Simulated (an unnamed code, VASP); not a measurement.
**Ge: VASP beside the unnamed code**

```
Ge
1.0
     0.00000    2.88624    2.88624
     2.88624    0.00000    2.88624
     2.88624    2.88624    0.00000
Ge
2
Direct
  0.50000 0.50000 0.50000
  0.75000 0.75000 0.75000
```

Alike in both runs: functional PBE; k mesh 5 × 5 × 5; occupations fermi-dirac, width 0.05 eV; no spin polarisation.

The unnamed code relaxed the structure, and its values are those at the end. VASP's run is a single point on that final structure, the one shown.

|  | VASP | unnamed code |
| --- | --- | --- |
| version | VASP 6.6.1 | unnamed code |
| potentials or method | VASP PAW PBE potentials, release 64 (Ge_d) | plane waves (420 eV) with PAW (set soft_1), scalar-relativistic |
| plane-wave cutoff (eV) | 500 | 420 |
| valence electrons in the cell | 28 | 28 |

|  | VASP | unnamed code | unnamed code less VASP |
| --- | --- | --- | --- |
| pressure (GPa) | -0.1 | 0.0 | +0.15 |

The k mesh is coarse, so the values compare programs but aren't converged.

Time and hardware:

|  | VASP | unnamed code |
| --- | --- | --- |
| wall time | not given | 1.2 s |
| run on | 1 core | 2 threads |
| processor | Intel Xeon 8259CL | Arm Neoverse V2 |
| launch command | `mpirun -np 1 vasp_std > vasp.out` | `dft run input.yaml --threads 2 --pin off --max-ram 5120MiB --backend cpu --events-out ev --progress --plain --runs-dir out` |

Each time is that of a single run on a host shared with other jobs, which can slow it. The unnamed code's time covers its whole relaxation, of 5 steps. The unnamed code was a development build. These times show the scale of the cost.
